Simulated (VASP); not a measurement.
# Ni2Ge (P6_3/mmc) in VASP: single point with r2SCAN

Aim: the single point of Ni2Ge with r2SCAN.

Everything below comes from runs of VASP 6.6.1. Logs are shortened: lines on timing, memory, paths and dates and some standing lists are left out, and cuts for length are marked.

### Step 1. The cell of the first run

Symmetry: P6_3/mmc, No. 194, hexagonal system. The conventional cell has a = 4.296 Å, b = 4.296 Å, c = 4.634 Å, α = 90.00°, β = 90.00°, γ = 120.00°. Ni (site symmetry -6m2) has 5 Ge at 2.32 to 2.48 Å and 6 Ni at 2.74 Å within 3.1 Å. Within 3.1 Å of Ni (site symmetry -3m) lie 8 Ni at 2.32 to 2.74 Å and 6 Ge at 2.74 Å. Within 3.1 Å of Ge (site symmetry -6m2) lie 11 Ni at 2.32 to 2.74 Å.

### Step 2. Single point, r2SCAN (strain +0.080 along x and y, -0.080 along z)

Input file POSCAR:

```
Ni2Ge
1.0
    4.2963917681      0.0000000000      0.0000000000
   -2.1481958840      3.7207844157      0.0000000000
    0.0000000000      0.0000000000      4.6343854845
Ni Ge
4 2
Direct
    0.6666666667      0.3333333333      0.2500000000
    0.3333333333      0.6666666667      0.7500000000
    0.0000000000      0.0000000000      0.0000000000
    0.0000000000      0.0000000000      0.5000000000
    0.6666666667      0.3333333333      0.7500000000
    0.3333333333      0.6666666667      0.2500000000
```

Input file INCAR.step1:

```
SYSTEM = Ni2Ge
PREC = Accurate ; ENCUT = 520
ISMEAR = 0 ; SIGMA = 0.15
LREAL = .FALSE. ; LASPH = .TRUE.
NELM = 100 ; NBANDS = 43
GGA = PE ; ALGO = Normal
EDIFF = 1E-4 ; LWAVE = .TRUE.
LCHARG = .FALSE.
```

Input file INCAR.step2:

```
SYSTEM = Ni2Ge
PREC = Accurate ; ENCUT = 520
EDIFF = 1E-6 ; ISMEAR = 0
SIGMA = 0.15 ; LREAL = .FALSE.
LASPH = .TRUE. ; NELM = 100
ALGO = Normal ; ISIF = 2
LWAVE = .FALSE. ; LCHARG = .FALSE.
METAGGA = R2SCAN ; LMIXTAU = .TRUE.
NBANDS = 43 ; ISTART = 1
```

Input file KPOINTS:

```
regular mesh
0
G
  12 12 10
  0 0 0
```

Potentials or basis: VASP PAW PBE potentials, release 64 (Ni, Ge_d).

Started as:

```bash
> cat potpaw_PBE.64/Ni/POTCAR potpaw_PBE.64/Ge_d/POTCAR > POTCAR
> cp INCAR.step1 INCAR
> mpirun -np 1 vasp_std > vasp.out
> cp INCAR.step2 INCAR
> mpirun -np 1 vasp_std > vasp.out
```

OUTCAR:

```text
SYSTEM = Ni2Ge
   PREC = Accurate
   ENCUT = 520
   EDIFF = 1E-6
   ISMEAR = 0
   LREAL = .FALSE.
   LASPH = .TRUE.
   NELM = 100
   ISIF = 2
   METAGGA = R2SCAN
   ISTART = 1

 ion  position               nearest neighbor table
   1  0.667  0.333  0.250-   5 2.32   5 2.32   6 2.48   6 2.48   6 2.48   3 2.74   4 2.74   3 2.74
                             4 2.74   3 2.74   4 2.74
   2  0.333  0.667  0.750-   6 2.32   6 2.32   5 2.48   5 2.48   5 2.48   3 2.74   4 2.74   4 2.74
                             3 2.74   4 2.74   3 2.74
   3  0.000  0.000  0.000-   4 2.32   4 2.32   1 2.74   5 2.74   6 2.74   2 2.74   2 2.74   6 2.74
                             1 2.74   5 2.74   1 2.74   5 2.74   2 2.74   6 2.74
   4  0.000  0.000  0.500-   3 2.32   3 2.32   1 2.74   5 2.74   6 2.74   2 2.74   2 2.74   6 2.74
                             1 2.74   5 2.74   1 2.74   5 2.74   2 2.74   6 2.74
   5  0.667  0.333  0.750-   1 2.32   1 2.32   2 2.48   2 2.48   2 2.48   3 2.74   4 2.74   3 2.74
                             4 2.74   3 2.74   4 2.74
   6  0.333  0.667  0.250-   2 2.32   2 2.32   1 2.48   1 2.48   1 2.48   3 2.74   4 2.74   4 2.74
                             3 2.74   4 2.74   3 2.74

  LATTYP: Found a hexagonal cell.
 ALAT       =     4.2963917681
 C/A-ratio  =     1.0786692031

  Lattice vectors:

 A1 = (   4.2963917681,   0.0000000000,   0.0000000000)
 A2 = (  -2.1481958840,   3.7207844157,   0.0000000000)
 A3 = (   0.0000000000,   0.0000000000,   4.6343854845)

Analysis of symmetry for initial positions (statically):
=====================================================================
 Subroutine PRICEL returns:
 Original cell was already a primitive cell.

 Routine SETGRP: Setting up the symmetry group for a
 hexagonal supercell.

 Subroutine GETGRP returns: Found 24 space group operations
 (whereof 12 operations were pure point group operations)
 out of a pool of 24 trial point group operations.

The static configuration has the point symmetry D_3d.
 The point group associated with its full space group is D_6h.

Analysis of symmetry for dynamics (positions and initial velocities):
=====================================================================
 Subroutine PRICEL returns:
 Original cell was already a primitive cell.

 Routine SETGRP: Setting up the symmetry group for a
 hexagonal supercell.

 Subroutine GETGRP returns: Found 24 space group operations
 (whereof 12 operations were pure point group operations)
 out of a pool of 24 trial point group operations.

The dynamic configuration has the point symmetry D_3d.
 The point group associated with its full space group is D_6h.

 Subroutine INISYM returns: Found 24 space group operations
 (whereof 12 operations are pure point group operations),
 and found     1 'primitive' translations

----------------------------------------------------------------------------------------

                                     Primitive cell

  volume of cell :      74.0850

  direct lattice vectors                    reciprocal lattice vectors
     4.296391768  0.000000000  0.000000000     0.232753448  0.134380266  0.000000000
    -2.148195884  3.720784416  0.000000000     0.000000000  0.268760532  0.000000000
     0.000000000  0.000000000  4.634385485     0.000000000  0.000000000  0.215778339

  length of vectors
     4.296391768  4.296391768  4.634385485     0.268760532  0.268760532  0.215778339

  position of ions in fractional coordinates (direct lattice)
     0.666666667  0.333333333  0.250000000
     0.333333333  0.666666667  0.750000000
     0.000000000  0.000000000  0.000000000
     0.000000000  0.000000000  0.500000000
     0.666666667  0.333333333  0.750000000
     0.333333333  0.666666667  0.250000000

  ion indices of the primitive-cell ions
   primitive index   ion index
                 1           1
                 2           2
                 3           3
                 4           4
                 5           5
                 6           6

----------------------------------------------------------------------------------------

 KPOINTS: regular mesh

Automatic generation of k-mesh.
 Grid dimensions read from file:
 generate k-points for:   12   12   10

 Generating k-lattice:

  Cartesian coordinates                     Fractional coordinates (reciprocal lattice)
     0.019396121  0.011198356  0.000000000     0.083333333 -0.000000000  0.000000000
     0.000000000  0.022396711  0.000000000     0.000000000  0.083333333  0.000000000
     0.000000000  0.000000000  0.021577834     0.000000000  0.000000000  0.100000000

  Length of vectors
     0.022396711  0.022396711  0.021577834

  Shift w.r.t. Gamma in fractional coordinates (k-lattice)
     0.000000000  0.000000000  0.000000000

 Subroutine IBZKPT returns following result:
 ===========================================

 Found    114 irreducible k-points:

 Following reciprocal coordinates:
            Coordinates               Weight
  0.000000  0.000000  0.000000      1.000000
  0.083333  0.000000  0.000000      6.000000
  0.166667  0.000000  0.000000      6.000000
  0.250000 -0.000000  0.000000      6.000000
  0.333333  0.000000  0.000000      6.000000
  0.416667  0.000000  0.000000      6.000000
[... 16 lines left out ...]
  0.250000 -0.000000  0.100000     12.000000
  0.333333  0.000000  0.100000     12.000000
 [... further k-points ...]
   k-points           NKPTS =    114   k-points in BZ     NKDIM =    114   number of bands    NBANDS=     43
   number of dos      NEDOS =    301   number of ions     NIONS =      6
   total plane-waves  NPLWV =  36864
   dimension x,y,z NGX =    32 NGY =   32 NGZ =   36
   dimension x,y,z NGXF=    64 NGYF=   64 NGZF=   72
   ions per type =               4   2
   NGX,Y,Z   is equivalent  to a cutoff of  12.38, 12.38, 12.91 a.u.
   NGXF,Y,Z  is equivalent  to a cutoff of  24.76, 24.76, 25.83 a.u.
 SYSTEM =  Ni2Ge
   PREC   = accura    normal or accurate (medium, high low for compatibility)
   ISTART =      1    job   : 0-new  1-cont  2-samecut
   ICHARG =      0    charge: 1-file 2-atom 10-const
   ISPIN  =      1    spin polarized calculation?
   LNONCOLLINEAR =      F non collinear calculations
   LSORBIT =      F    spin-orbit coupling
   LASPH  =      T    aspherical Exc in radial PAW
   ENCUT  =  520.0 eV  38.22 Ry    6.18 a.u.   7.99  7.99  8.62*2*pi/ulx,y,z
   NELM   =    100;   NELMIN=  2; NELMDL=  0     # of ELM steps
   EDIFF  = 0.1E-05   stopping-criterion for ELM
   LREAL  =      F    real-space projection
   EDIFFG = 0.1E-04   stopping-criterion for IOM
   NSW    =      0    number of steps for IOM
   IBRION =     -1    ionic relax: 0-MD 1-quasi-New 2-CG
   NFREE  =      0    steps in history (QN), initial steepest desc. (CG)
   ISIF   =      2    stress and relaxation
   ISYM   =      2    0-nonsym 1-usesym 2-fastsym
   POTIM  = 0.5000    time-step for ionic-motion
   TEBEG  =    0.0;   TEEND  =   0.0 temperature during run
   PSTRESS=    0.0 pullay stress
   NELECT =      68.0000    total number of electrons
   NUPDOWN=      -1.0000    fix difference up-down
   EMIN   =  10.00;   EMAX   =-10.00  energy-range for DOS
   EFERMI =   0.00;   METHOD = LEGACY
   ISMEAR =     0;   SIGMA  =   0.15  broadening in eV -4-tet -1-fermi 0-gaus
   EFERMI_NEDOS =   21; number of points for ismear=-14 and -15
   IALGO  =     38    algorithm
   IMIX   =      4    mixing-type and parameters
     AMIX     =   0.40;   BMIX     =  1.00
     AMIX_MAG =   1.60;   BMIX_MAG =  1.00
  volume/ion in A,a.u.               =      12.35        83.33
  Fermi-wavevector in a.u.,A,eV,Ry     =   1.590991  3.006536 34.439763  2.531251
  Thomas-Fermi vector in A             =   2.689600
   LORBIT       =      0    0 simple, 1 ext, 2 COOP (PROOUT), +10 PAW based schemes
   METAGGA = R2SCAN    functional components
   LHFCALC =     F    Hartree Fock is set to
   AEXX    =    0.0000 exact exchange contribution
   IVDW    =     0    specifies the selected vdW correction
   LEPSILON=     F    determine dielectric tensor
   LRPA    =     F    only Hartree local field effects (RPA)
 non-spin polarized calculation
 Gauss-broadening in eV      SIGMA  =   0.15
  energy-cutoff  :      520.00
  volume of cell :       74.09
 maximum number of plane-waves:      2019
 NGX is ok and might be reduce to    32

 number of electron      68.0000015 magnetization

 Free energy of the ion-electron system (eV)
  ---------------------------------------------------
  ext. energy  EPLUGINS =         0.00000000
  ---------------------------------------------------
  free energy    TOTEN  =       -75.90944680 eV

  energy without entropy =      -75.86573656  energy(sigma->0) =      -75.88759168

 E-fermi :   9.1579     XC(G=0): -14.0796

 val. band max:        9.1497189754   @ k =   0.1667   0.1667   0.4000
 cond. band min:       9.1652327485   @ k =   0.2500   0.2500   0.3000
 fundamental gap:      0.0155137730
 Fermi energy:         9.1579398062

 k-point     1 :       0.0000    0.0000    0.0000
  band No.  band energies     occupation
      1     -16.3894      2.00000
      2     -16.3743      2.00000
      3     -16.3448      2.00000
      4     -16.3448      2.00000
      5     -16.3214      2.00000
      6     -16.3214      2.00000
[... 35 lines left out ...]
     42      14.1133      0.00000
     43      18.3350      0.00000

 k-point     2 :       0.0833    0.0000    0.0000
  band No.  band energies     occupation
      1     -16.3891      2.00000
      2     -16.3745      2.00000
      3     -16.3451      2.00000
      4     -16.3444      2.00000
      5     -16.3225      2.00000
      6     -16.3224      2.00000
[... 35 lines left out ...]
     42      14.1756      0.00000
     43      17.7019      0.00000

 k-point     3 :       0.1667    0.0000    0.0000
  band No.  band energies     occupation
      1     -16.3883      2.00000
      2     -16.3749      2.00000
      3     -16.3460      2.00000
      4     -16.3434      2.00000
      5     -16.3240      2.00000
      6     -16.3232      2.00000
[... 919 lines left out ...]
      6     -16.3240      2.00000
[... 35 lines left out ...]
     42      15.7721      0.00000
     43      16.5619      0.00000

 k-point    24 :       0.3333    0.0000    0.1000
  band No.  band energies     occupation
      1     -16.3843      2.00000
      2     -16.3756      2.00000
      3     -16.3475      2.00000
      4     -16.3404      2.00000
      5     -16.3260      2.00000
      6     -16.3242      2.00000
[... 35 lines left out ...]
     42      16.2456      0.00000
     43      17.3815      0.00000

 [... further k-points ...]
[... 5 lines left out ...]
  --------------------------------------------------------------------------------------
  -------------------------------------------------------------------------------------
  Total       -9.8795717     -9.8795717      8.7852107     -0.0000000      0.0000000      0.0000000
  in kB     -213.6575101   -213.6575101    189.9906486     -0.0000000      0.0000000      0.0000000
  external PRESSURE =     -79.1081239 kB  Pullay stress =       0.0000000 kB

 VOLUME and BASIS-vectors are now :
 -----------------------------------------------------------------------------
  energy-cutoff  :      520.00
  volume of cell :       74.09
      direct lattice vectors                 reciprocal lattice vectors
     4.296391768  0.000000000  0.000000000     0.232753448  0.134380266  0.000000000
    -2.148195884  3.720784416  0.000000000     0.000000000  0.268760532  0.000000000
     0.000000000  0.000000000  4.634385485     0.000000000  0.000000000  0.215778339

 POSITION                                       TOTAL-FORCE (eV/Angst)
 -----------------------------------------------------------------------------------
      2.14820      1.24026      1.15860         0.000000     -0.000000      0.000000
     -0.00000      2.48052      3.47579         0.000000      0.000000      0.000000
      0.00000      0.00000      0.00000        -0.000000      0.000000      0.000000
      0.00000      0.00000      2.31719        -0.000000      0.000000      0.000000
      2.14820      1.24026      3.47579         0.000000     -0.000000      0.000000
     -0.00000      2.48052      1.15860        -0.000000      0.000000      0.000000
 -----------------------------------------------------------------------------------
    total drift:                                0.000000     -0.000000      0.000000

  FREE ENERGIE OF THE ION-ELECTRON SYSTEM (eV)
  ---------------------------------------------------
  free  energy   TOTEN  =       -75.9094468021 eV

  energy  without entropy=      -75.8657365617  energy(sigma->0) =      -75.88759168
```

Wall time 8 min (1 thread of Intel Xeon 6975P-C (Granite Rapids), shared host); peak memory 0.39 GiB.

What came out:

* Free energy: -75.9094 eV
* Pressure: -7.9 GPa
* Band gap on the k mesh: zero (bands 34 and 35 overlap by 1.83 eV)

Caveat: the cell differs from its parent crystal (strain +0.080 along x and y, -0.080 along z); the stress differs along the axes, from -21 to 19 GPa; the PAW data sets were made with another functional, which shifts forces and pressure a little. Spin polarisation is off, so any magnetic state and its effect on volume and gap are missing.
